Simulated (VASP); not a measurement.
Wanted: the native input for a VASP 6.6.1 run.

```
Task                    : single point
Functional              : PBE
Potentials or basis     : VASP PAW PBE potentials, release 64 (Ti_sv, C)
Cutoff                  : 520 eV
k mesh                  : 22 × 22 × 22
Occupations             : gaussian, width 0.1 eV
Spin                    : no spin polarisation
Dipole correction       : no
k mesh for the DOS      : 33 × 33 × 33
Occupations for the DOS : tetrahedron
Further INCAR settings  : ALGO = Normal; EDIFF = 1e-06; NBANDS = 15
```

The system is TiC.

```
Ti C
1.0
     0.00000    2.16637    2.16637
     2.16637    0.00000    2.16637
     2.16637    2.16637    0.00000
Ti C
1 1
Direct
  0.50000 0.50000 0.50000
  0.00000 0.00000 0.00000
```

One way to write it, as run:

POSCAR

```
TiC
1.0
    0.0000000000      2.1663653895      2.1663653895
    2.1663653895      0.0000000000      2.1663653895
    2.1663653895      2.1663653895      0.0000000000
Ti C
1 1
Direct
    0.5000000000      0.5000000000      0.5000000000
    0.0000000000      0.0000000000      0.0000000000
```

INCAR.step1

```
SYSTEM = TiC
PREC = Accurate ; ENCUT = 520
EDIFF = 1E-6 ; ISMEAR = 0
SIGMA = 0.1 ; LREAL = .False.
LASPH = .True. ; NELM = 80
ALGO = Normal ; ISIF = 2
LWAVE = .False. ; LCHARG = .True.
LMAXMIX = 4 ; GGA = PE
NBANDS = 15
```

KPOINTS.step1

```
regular mesh
0
Gamma
  22 22 22
  0 0 0
```

INCAR.step2

```
SYSTEM = TiC
PREC = Accurate ; ENCUT = 520
EDIFF = 1E-6 ; ISMEAR = -5
SIGMA = 0.1 ; LREAL = .False.
LASPH = .True. ; NELM = 80
ALGO = Normal ; ISIF = 2
LWAVE = .False. ; LCHARG = .False.
LMAXMIX = 4 ; GGA = PE
LORBIT = 10 ; NBANDS = 15
NEDOS = 2001 ; ICHARG = 11
```

KPOINTS.step2

```
regular mesh
0
Gamma
  33 33 33
  0 0 0
```

Potentials or basis: VASP PAW PBE potentials, release 64 (Ti_sv, C).

Command:

```bash
$ cat potpaw_PBE.64/Ti_sv/POTCAR potpaw_PBE.64/C/POTCAR > POTCAR
$ cp INCAR.step1 INCAR
$ cp KPOINTS.step1 KPOINTS
$ mpirun -np 1 vasp_std > vasp.out
$ cp INCAR.step2 INCAR
$ cp KPOINTS.step2 KPOINTS
$ mpirun -np 1 vasp_std > vasp.out
```

It gave:

The valence electrons inside the program's atomic spheres are Ti 10.39; C 2.40.

Wall time 80 s on 1 thread of Intel(R) Xeon(R) 6975P-C (Granite Rapids) (shared host), peak memory 0.39 GiB.
